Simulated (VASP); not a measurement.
Set up this calculation in VASP 6.6.1, as the native input.

```
Task                   : single point
Functional             : PBE
Potentials or basis    : VASP PAW PBE potentials, release 64 (Co)
Cutoff                 : 520 eV
k mesh                 : 12 × 12 × 7
Occupations            : fermi-dirac, width 0.1 eV
Spin                   : no spin polarisation
Dipole correction      : no
Further INCAR settings : ALGO = Normal; EDIFF = 1e-06; NBANDS = 16
```

The structure of Co lies in POSCAR:

```
Co
1.0
    2.4583936733      0.0000000000      0.0000000000
   -1.2291968366      2.1290313736      0.0000000000
    0.0000000000      0.0000000000      3.9606917934
Co
2
Direct
    0.3333333333      0.6666666667      0.2500000000
    0.6666666667      0.3333333333      0.7500000000
```

One way to write it, as run:

INCAR

```
  ALGO = Normal
  EDIFF = 1E-6
  ENCUT = 520
  GGA = PE
  ISIF = 2
  ISMEAR = -1
  LASPH = T
  LCHARG = F
  LREAL = F
  LWAVE = F
  NBANDS = 16
  NELM = 60
  PREC = Accurate
  SIGMA = 0.1
```

KPOINTS

```
k-points
0
Gamma
  12 12 7
```

Potentials or basis: VASP PAW PBE potentials, release 64 (Co).

Command:

```bash
$ cat potpaw_PBE.64/Co/POTCAR > POTCAR
$ mpirun -np 1 vasp_std > vasp.out
```

It gave:

The pressure is -0.5 GPa and the band gap on the k mesh is zero (band 9 reaches 11.23 eV, above the bottom of band 10 at 9.73 eV).

Caveat: the run has no spin polarisation.

It took 25 s on 1 thread of Intel Xeon 8259CL, with other jobs on the host, peak memory 0.14 GiB.
